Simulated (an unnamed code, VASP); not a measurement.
## One calculation of Ge, two programs

```
Ge
1.0
     4.05040    0.00000    0.00000
    -2.02520    3.50775    0.00000
     0.00000    0.00000   10.99336
Ge
4
Direct
  0.66667 0.33333 0.41485
  0.33333 0.66667 0.91485
  0.00000 0.00000 0.47745
  0.00000 0.00000 0.97745
```

Alike in both runs: task single point; functional PBE-based screened hybrid with a share of 0.4 of exact exchange and HFSCREEN = 0.2; k mesh 4 × 4 × 2; occupations fermi-dirac, width 0.05 eV; no spin polarisation.

```csv
,VASP,unnamed code
version,VASP 6.6.1,unnamed code
potentials or method,"VASP PAW PBE potentials, release 64 (Ge_d)",unnamed-code PAW
plane-wave cutoff (eV),520,420
valence electrons in the cell,56,56
```

```tsv
	VASP	unnamed code	unnamed code less VASP
gap on the k mesh at the Fermi level (eV)	1.91	1.91	-0.001
least direct gap on the mesh (eV)	2.23	2.24	+0.003
pressure (GPa)	-2.2	-2.1	+0.05
traceless stress, the component that is largest in VASP (GPa)	1.47	1.43	-0.032
rms of the force components (eV/Å)	0.189	0.186	-0.0031
```

VASP's potentials were made for PBE, not for PBE-based screened hybrid. Atom by atom the forces differ by 0.003 eV/Å (rms over components). The functional is the same, so the differences come from potentials, cutoffs and numerics.

The k mesh is coarse, so the values compare programs but aren't converged.

Time and hardware:

- unnamed code: 63 s of wall time on 2 threads of an AMD EPYC 7R13 (Zen 3), started by `dft run input.yaml --threads 2 --pin off --max-ram 5632MiB --backend cpu --events-out ev --progress --plain --runs-dir out`.

Each run was timed once on a host shared with other jobs, which can slow it. A run may also have computed things that aren't shown. The unnamed code was a development build.
